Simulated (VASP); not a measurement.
**Mg16HO16 (a cell with a defect): single point with PBE**

Mg16HO16 (a cell with a defect):

```
Mg O H
1.0
    -4.25438    4.25438    4.25438
     4.25438   -4.25438    4.25438
     4.25438    4.25438   -4.25438
Mg O H
16 16 1
Direct
  0.99450 0.00289 0.00288
  0.00051 0.25396 0.75381
  0.99424 0.49884 0.49885
  0.00050 0.75380 0.25395
  0.25126 0.00654 0.75189
  0.24583 0.25007 0.50296
  0.24585 0.50294 0.25008
  0.25126 0.75188 0.00657
  0.49554 0.00141 0.50132
  0.50041 0.25145 0.25146
  0.49555 0.50133 0.00139
  0.50030 0.75608 0.75607
  0.74818 0.00580 0.24953
  0.74820 0.24954 0.00585
  0.74880 0.48110 0.77521
  0.74877 0.77521 0.48122
  0.00266 0.00693 0.50296
  0.00293 0.25511 0.25514
  0.00273 0.50296 0.00697
  0.95382 0.73031 0.73025
  0.24744 0.00348 0.25019
  0.24744 0.25017 0.00346
  0.24749 0.50445 0.75117
  0.24750 0.75118 0.50448
  0.49207 0.99964 0.99963
  0.49359 0.24874 0.75202
  0.53509 0.52106 0.52094
  0.49370 0.75205 0.24880
  0.74757 0.00524 0.75170
  0.74743 0.24919 0.50286
  0.74741 0.50287 0.24921
  0.74758 0.75171 0.00521
  0.74609 0.62705 0.62710
```

| Item | Value |
| --- | --- |
| Program | VASP 6.6.1 |
| Task | single point |
| Functional | PBE |
| Potentials or basis | VASP PAW PBE potentials, release 64 (Mg, O, H) |
| Cutoff | 520 eV |
| k mesh | 1 × 1 × 1, shifted |
| Occupations | fermi-dirac, width 0.01 eV |
| Spin | no spin polarisation |
| Dipole correction | no |
| Charge | 1 |
| Further INCAR settings | LREAL = Auto; ALGO = Normal; EDIFF = 1e-06; NBANDS = 86; NELECT = 128.0 |

* Largest force: 0.094 eV/Å

Forces on the atoms (eV/Å):
```
Mg   0.018 -0.002 -0.001
Mg  -0.006  0.005 -0.004
Mg  -0.031  0.001  0.004
Mg  -0.001 -0.003  0.002
Mg   0.000 -0.008  0.000
Mg   0.000  0.009 -0.016
Mg   0.001 -0.014  0.011
Mg   0.000  0.002 -0.005
Mg   0.000 -0.001 -0.006
Mg  -0.001 -0.001  0.002
Mg   0.002 -0.002 -0.004
Mg   0.003  0.001  0.002
Mg  -0.002  0.001 -0.014
Mg  -0.002 -0.014 -0.001
Mg  -0.013 -0.035 -0.054
Mg  -0.017 -0.057 -0.029
O   -0.001  0.000  0.000
O   -0.004  0.001  0.002
O   -0.001 -0.004 -0.001
O    0.027  0.068  0.059
O    0.007 -0.004  0.005
O    0.009  0.004 -0.005
O   -0.004 -0.005  0.003
O   -0.006  0.002 -0.006
O   -0.004  0.005  0.003
O    0.000  0.014  0.015
O    0.022 -0.003 -0.015
O    0.001  0.004  0.012
O   -0.004  0.008  0.002
O    0.023  0.005  0.012
O    0.017  0.014  0.006
O   -0.009  0.003  0.007
H   -0.023  0.006  0.012
```

Levels at points of the mesh, in eV from the Fermi level:
| k point | band 60 | band 61 | band 62 | band 63 | band 64 | band 65 | band 66 | band 67 | band 68 | band 69 |
| --- | --- | --- | --- | --- | --- | --- | --- | --- | --- | --- |
| (0.25, 0.25, 0.25) | -0.33 | -0.31 | -0.30 | -0.29 | -0.27 | 6.28 | 6.68 | 6.83 | 6.83 | 8.63 |

Wall time 89 s on 1 thread of Intel(R) Xeon(R) Processor (Emerald Rapids), on a shared host, peak memory 0.41 GiB.

Caveat: the k points lie up to 1.04 Å⁻¹ apart, too coarse for converged energies, forces and pressures; the cell carries a net charge on a neutralising background, which shifts energy and pressure; the cell is charged against a uniform background, so pressure and absolute levels hang on convention.
